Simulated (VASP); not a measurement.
# CsBr (Pm-3m) in VASP: further runs

The runs below take CsBr through single point, relaxation of volume and atoms at fixed shape, with PBEsol.

Program: VASP 6.6.1. These are calculated values, not measurements. Logs are shortened: lines on timing, memory, paths and dates and some standing lists are left out, and cuts for length are marked.

## 1. The cell of the first run

The structure is cubic, space group Pm-3m (No. 221). Conventional cell: a = 4.245 Å, b = 4.245 Å, c = 4.245 Å, α = 90.00°, β = 90.00°, γ = 90.00°. Cs (site symmetry m-3m) has 8 Br at 3.68 Å and 6 Cs at 4.24 Å within 4.8 Å. Within 4.8 Å of Br (site symmetry m-3m) lie 8 Cs at 3.68 Å and 6 Br at 4.24 Å.

## 2. Single point, PBEsol

File INCAR:

```
ALGO     = Normal         # electronic algorithm
EDIFF    = 1E-6           # SCF threshold, eV
ENCUT    = 500            # plane-wave cutoff, eV
GGA      = PS             # functional
GGA_COMPAT= F            
ISIF     = 2              # what is computed and relaxed
ISMEAR   = -1             # smearing method
LASPH    = T              # aspherical terms in the spheres
LCHARG   = T              # write CHGCAR
LELF     = T              # ELF
LREAL    = F              # projectors in reciprocal space
LVHAR    = T            
LWAVE    = F              # write WAVECAR
NBANDS   = 15             # bands
NELM     = 120            # most SCF steps
PREC     = Accurate       # precision mode
SIGMA    = 0.02           # smearing width, eV
```

File KPOINTS:

```
k-points
0
Gamma
  3 3 3
```

File POSCAR:

```
CsBr
1.0
    4.2448048148      0.0000000000      0.0000000000
    0.0000000000      4.2448048148      0.0000000000
    0.0000000000      0.0000000000      4.2448048148
Cs Br
1 1
Direct
    0.0000000000      0.0000000000      0.0000000000
    0.5000000000      0.5000000000      0.5000000000
```

Potentials or basis: VASP PAW PBE potentials, release 64 (Cs_sv, Br).

Command:

```bash
> cat potpaw_PBE.64/Cs_sv/POTCAR potpaw_PBE.64/Br/POTCAR > POTCAR
> mpirun -np 1 vasp_std > vasp.out
```

OUTCAR:

```text
EDIFF = 1E-6
   ENCUT = 500
   GGA = PS
   ISIF = 2
   ISMEAR = -1
   LASPH = T
   LREAL = F
   NELM = 120
   PREC = Accurate

 ion  position               nearest neighbor table
   1  0.000  0.000  0.000-
   2  0.500  0.500  0.500-

  LATTYP: Found a simple cubic cell.
 ALAT       =     4.2448048148

  Lattice vectors:

 A1 = (   4.2448048148,   0.0000000000,   0.0000000000)
 A2 = (   0.0000000000,   4.2448048148,   0.0000000000)
 A3 = (   0.0000000000,   0.0000000000,   4.2448048148)

Analysis of symmetry for initial positions (statically):
=====================================================================
 Subroutine PRICEL returns:
 Original cell was already a primitive cell.

 Routine SETGRP: Setting up the symmetry group for a
 simple cubic supercell.

 Subroutine GETGRP returns: Found 48 space group operations
 (whereof 48 operations were pure point group operations)
 out of a pool of 48 trial point group operations.

The static configuration has the point symmetry O_h .

Analysis of symmetry for dynamics (positions and initial velocities):
=====================================================================
 Subroutine PRICEL returns:
 Original cell was already a primitive cell.

 Routine SETGRP: Setting up the symmetry group for a
 simple cubic supercell.

 Subroutine GETGRP returns: Found 48 space group operations
 (whereof 48 operations were pure point group operations)
 out of a pool of 48 trial point group operations.

The dynamic configuration has the point symmetry O_h .

 Subroutine INISYM returns: Found 48 space group operations
 (whereof 48 operations are pure point group operations),
 and found     1 'primitive' translations

----------------------------------------------------------------------------------------

                                     Primitive cell

  volume of cell :      76.4845

  direct lattice vectors                    reciprocal lattice vectors
     4.244804815  0.000000000  0.000000000     0.235582092  0.000000000  0.000000000
     0.000000000  4.244804815  0.000000000     0.000000000  0.235582092  0.000000000
     0.000000000  0.000000000  4.244804815     0.000000000  0.000000000  0.235582092

  length of vectors
     4.244804815  4.244804815  4.244804815     0.235582092  0.235582092  0.235582092

  position of ions in fractional coordinates (direct lattice)
     0.000000000  0.000000000  0.000000000
     0.500000000  0.500000000  0.500000000

  ion indices of the primitive-cell ions
   primitive index   ion index
                 1           1
                 2           2

----------------------------------------------------------------------------------------

 KPOINTS: k-points

Automatic generation of k-mesh.
 Grid dimensions read from file:
 generate k-points for:    3    3    3

 Generating k-lattice:

  Cartesian coordinates                     Fractional coordinates (reciprocal lattice)
     0.078527364  0.000000000  0.000000000     0.333333333  0.000000000  0.000000000
     0.000000000  0.078527364  0.000000000     0.000000000  0.333333333  0.000000000
     0.000000000  0.000000000  0.078527364     0.000000000  0.000000000  0.333333333

  Length of vectors
     0.078527364  0.078527364  0.078527364

  Shift w.r.t. Gamma in fractional coordinates (k-lattice)
     0.000000000  0.000000000  0.000000000

 Subroutine IBZKPT returns following result:
 ===========================================

 Found      4 irreducible k-points:

 Following reciprocal coordinates:
            Coordinates               Weight
  0.000000  0.000000  0.000000      1.000000
  0.333333  0.000000  0.000000      6.000000
  0.333333  0.333333  0.000000     12.000000
  0.333333  0.333333  0.333333      8.000000
   k-points           NKPTS =      4   k-points in BZ     NKDIM =      4   number of bands    NBANDS=     15
   number of dos      NEDOS =    301   number of ions     NIONS =      2
   total plane-waves  NPLWV =  32768
   dimension x,y,z NGX =    32 NGY =   32 NGZ =   32
   dimension x,y,z NGXF=    64 NGYF=   64 NGZF=   64
   ions per type =               1   1
   NGX,Y,Z   is equivalent  to a cutoff of  12.53, 12.53, 12.53 a.u.
   NGXF,Y,Z  is equivalent  to a cutoff of  25.07, 25.07, 25.07 a.u.
 SYSTEM =  unknown system
   PREC   = accura    normal or accurate (medium, high low for compatibility)
   ISTART =      0    job   : 0-new  1-cont  2-samecut
   ICHARG =      2    charge: 1-file 2-atom 10-const
   ISPIN  =      1    spin polarized calculation?
   LNONCOLLINEAR =      F non collinear calculations
   LSORBIT =      F    spin-orbit coupling
   LASPH  =      T    aspherical Exc in radial PAW
   ENCUT  =  500.0 eV  36.75 Ry    6.06 a.u.   7.74  7.74  7.74*2*pi/ulx,y,z
   NELM   =    120;   NELMIN=  2; NELMDL= -5     # of ELM steps
   EDIFF  = 0.1E-05   stopping-criterion for ELM
   LREAL  =      F    real-space projection
   EDIFFG = 0.1E-04   stopping-criterion for IOM
   NSW    =      0    number of steps for IOM
   IBRION =     -1    ionic relax: 0-MD 1-quasi-New 2-CG
   NFREE  =      0    steps in history (QN), initial steepest desc. (CG)
   ISIF   =      2    stress and relaxation
   ISYM   =      2    0-nonsym 1-usesym 2-fastsym
   POTIM  = 0.5000    time-step for ionic-motion
   TEBEG  =    0.0;   TEEND  =   0.0 temperature during run
   PSTRESS=    0.0 pullay stress
   NELECT =      16.0000    total number of electrons
   NUPDOWN=      -1.0000    fix difference up-down
   EMIN   =  10.00;   EMAX   =-10.00  energy-range for DOS
   EFERMI =   0.00;   METHOD = LEGACY
   ISMEAR =    -1;   SIGMA  =   0.02  broadening in eV -4-tet -1-fermi 0-gaus
   EFERMI_NEDOS =   21; number of points for ismear=-14 and -15
   IALGO  =     38    algorithm
   IMIX   =      4    mixing-type and parameters
     AMIX     =   0.40;   BMIX     =  1.00
     AMIX_MAG =   1.60;   BMIX_MAG =  1.00
  volume/ion in A,a.u.               =      38.24       258.07
  Fermi-wavevector in a.u.,A,eV,Ry     =   0.971830  1.836493 12.850078  0.944454
  Thomas-Fermi vector in A             =   2.102079
   LORBIT       =      0    0 simple, 1 ext, 2 COOP (PROOUT), +10 PAW based schemes
   GGA     = PS    functional components
   LHFCALC =     F    Hartree Fock is set to
   AEXX    =    0.0000 exact exchange contribution
   IVDW    =     0    specifies the selected vdW correction
   LEPSILON=     F    determine dielectric tensor
   LRPA    =     F    only Hartree local field effects (RPA)
 non-spin polarized calculation
  energy-cutoff  :      500.00
  volume of cell :       76.48
 maximum number of plane-waves:      1947
 NGX is ok and might be reduce to    32
   NGX = 15   NGY = 15   NGZ = 15

 number of electron      15.9999996 magnetization

 Free energy of the ion-electron system (eV)
  ---------------------------------------------------
  ext. energy  EPLUGINS =         0.00000000
  ---------------------------------------------------
  free energy    TOTEN  =        -6.33471022 eV

  energy without entropy =       -6.33471022  energy(sigma->0) =       -6.33471022

 E-fermi :   0.2575     XC(G=0):  -8.4074

 val. band max:       -0.2461843849   @ k =   0.0000   0.0000   0.0000
 cond. band min:       4.1767682639   @ k =   0.0000   0.0000   0.0000
 fundamental gap:      4.4229526489
 Fermi energy:         0.2574944234

 k-point     1 :       0.0000    0.0000    0.0000
  band No.  band energies     occupation
      1     -19.9827      2.00000
      2     -12.6714      2.00000
      3      -6.5450      2.00000
      4      -6.5450      2.00000
      5      -6.5450      2.00000
      6      -0.2462      2.00000
      7      -0.2462      2.00000
      8      -0.2462      2.00000
      9       4.1768      0.00000
     10       4.5001      0.00000
     11       4.5001      0.00000
     12       8.9294      0.00000
     13       8.9294      0.00000
     14       8.9294      0.00000
     15      11.8850      0.00000

 k-point     2 :       0.3333    0.0000    0.0000
  band No.  band energies     occupation
      1     -19.9360      2.00000
      2     -12.6903      2.00000
      3      -6.8656      2.00000
      4      -6.4532      2.00000
      5      -6.4532      2.00000
      6      -1.3964      2.00000
      7      -0.4288      2.00000
      8      -0.4288      2.00000
      9       5.1811      0.00000
     10       6.2586      0.00000
     11       6.6104      0.00000
     12       8.6522      0.00000
     13       8.6522      0.00000
     14       8.7209      0.00000
     15       9.4539      0.00000

 k-point     3 :       0.3333    0.3333    0.0000
  band No.  band energies     occupation
      1     -19.8948      2.00000
      2     -12.6209      2.00000
      3      -7.0525      2.00000
      4      -6.9187      2.00000
      5      -6.3880      2.00000
      6      -1.0953      2.00000
      7      -0.7359      2.00000
      8      -0.3481      2.00000
      9       5.3155      0.00000
     10       5.7803      0.00000
     11       7.2805      0.00000
     12       7.9571      0.00000
     13       8.0496      0.00000
     14       8.9055      0.00000
     15      10.2588      0.00000

 k-point     4 :       0.3333    0.3333    0.3333
  band No.  band energies     occupation
      1     -19.8563      2.00000
      2     -12.5478      2.00000
      3      -6.9245      2.00000
      4      -6.9086      2.00000
      5      -6.9086      2.00000
      6      -1.1703      2.00000
      7      -1.1703      2.00000
      8      -0.9051      2.00000
      9       6.4449      0.00000
     10       7.4107      0.00000
     11       7.4107      0.00000
     12       7.9824      0.00000
     13       8.1251      0.00000
     14       8.1251      0.00000
     15      12.2239      0.00000

------------------------ aborting loop because EDIFF is reached ----------------------------------------

  FORCE on cell =-STRESS in cart. coord.  units (eV):
  Direction    XX          YY          ZZ          XY          YZ          ZX
  --------------------------------------------------------------------------------------
  -------------------------------------------------------------------------------------
  Total        0.0476644      0.0476644      0.0476644      0.0000000      0.0000000      0.0000000
  in kB        0.9984629      0.9984629      0.9984629      0.0000000      0.0000000      0.0000000
  external PRESSURE =       0.9984629 kB  Pullay stress =       0.0000000 kB

 VOLUME and BASIS-vectors are now :
 -----------------------------------------------------------------------------
  energy-cutoff  :      500.00
  volume of cell :       76.48
      direct lattice vectors                 reciprocal lattice vectors
     4.244804815  0.000000000  0.000000000     0.235582092  0.000000000  0.000000000
     0.000000000  4.244804815  0.000000000     0.000000000  0.235582092  0.000000000
     0.000000000  0.000000000  4.244804815     0.000000000  0.000000000  0.235582092

 POSITION                                       TOTAL-FORCE (eV/Angst)
 -----------------------------------------------------------------------------------
      0.00000      0.00000      0.00000         0.000000      0.000000      0.000000
      2.12240      2.12240      2.12240         0.000000      0.000000      0.000000
 -----------------------------------------------------------------------------------
    total drift:                                0.000000      0.000000     -0.000000

  FREE ENERGIE OF THE ION-ELECTRON SYSTEM (eV)
  ---------------------------------------------------
  free  energy   TOTEN  =        -6.3347102175 eV

  energy  without entropy=       -6.3347102175  energy(sigma->0) =       -6.33471022
```

Run time: 4 s. Hardware: 1 thread of Intel Xeon 6975P-C (Granite Rapids), shared host; peak memory 0.16 GiB.

Results:

| Item | Value |
| --- | --- |
| Free energy | -6.3347 eV |
| Pressure | 0.1 GPa |
| Band gap on the k mesh | 4.42 eV, direct |

Caveat: the k points lie up to 0.49 Å⁻¹ apart; the PAW data sets were made with another functional, which shifts forces and pressure a little; spin-orbit coupling is left out, which moves the levels of the heavy elements.

## 3. Relaxation of volume and atoms at fixed shape, PBEsol

This run uses another cell than the first one, of 39.37 Å³/atom, 1.029 times its volume.

File INCAR:

```
PREC = Accurate ; ENCUT = 500
EDIFF = 1E-7 ; ISMEAR = -1
SIGMA = 0.02 ; LREAL = False
LASPH = True ; NELM = 120
ALGO = Normal ; ISIF = 8
LWAVE = False ; LCHARG = False
GGA = PS ; IBRION = 2
NSW = 80 ; EDIFFG = -0.01
GGA_COMPAT = False ; NELMIN = 4
```

File KPOINTS:

```
regular mesh
0
Gamma
  3 3 3
```

File POSCAR:

```
CsBr
1.0
    4.2860000000      0.0000000000      0.0000000000
    0.0000000000      4.2860000000      0.0000000000
    0.0000000000      0.0000000000      4.2860000000
Cs Br
1 1
Direct
    0.0000000000      0.0000000000      0.0000000000
    0.5000000000      0.5000000000      0.5000000000
```

Potentials or basis: VASP PAW PBE potentials, release 64 (Cs_sv, Br).

Command:

```bash
> cat potpaw_PBE.64/Cs_sv/POTCAR potpaw_PBE.64/Br/POTCAR > POTCAR
> mpirun -np 1 vasp_std > vasp.out
```

Run time: 8.9 s. Hardware: 1 thread of Intel Xeon 6975P-C (Granite Rapids), shared host; peak memory 0.17 GiB.

It converged, with:

```
Free energy                            : -6.3351 eV
Relaxed volume                         : 38.55 Å³/atom
Relaxed cell                           : a = 4.256 Å, b = 4.256 Å, c = 4.256 Å, α = 90.00°, β = 90.00°, γ = 90.00°
Space group after relaxing (to 0.05 Å) : Pm-3m (No. 221)
Energy gained by relaxing              : 0.9 meV/atom
Ionic steps                            : 3
Pressure after relaxing                : 0.0 GPa
Band gap on the k mesh                 : 4.39 eV, direct
```

Step by step:
```csv
step,energy change (eV),largest force (eV/Å),pressure (GPa),volume (Å³)
1,0.0000,0.0000,-0.33,78.73
2,-0.0014,0.0000,-0.16,77.81
3,-0.0019,0.0000,-0.02,77.11
```

Final structure:
```cif
data_structure
_symmetry_space_group_name_H-M 'P 1'
_symmetry_Int_Tables_number 1
_cell_length_a 4.2563
_cell_length_b 4.2563
_cell_length_c 4.2563
_cell_angle_alpha 90.000
_cell_angle_beta 90.000
_cell_angle_gamma 90.000
_cell_volume 77.11
loop_
_atom_site_label
_atom_site_type_symbol
_atom_site_fract_x
_atom_site_fract_y
_atom_site_fract_z
_atom_site_occupancy
Cs1 Cs 0.00000 0.00000 0.00000 1
Br1 Br 0.50000 0.50000 0.50000 1
```

Levels at points of the mesh, in eV from the valence-band top:
```csv
k point,band 4,band 5,band 6,band 7,band 8,band 9,band 10,band 11,band 12
"(0.00, 0.00, 0.00)",-6.31,-6.31,0.00,0.00,0.00,4.39,4.76,4.76,9.15
```

Caveat: the k points lie up to 0.49 Å⁻¹ apart in the final cell; the PAW data sets were made with another functional, which shifts forces and pressure a little; spin-orbit coupling is left out, which moves the levels of the heavy elements. Expect the measured gap to be larger: semilocal functionals such as PBEsol lack the derivative discontinuity.
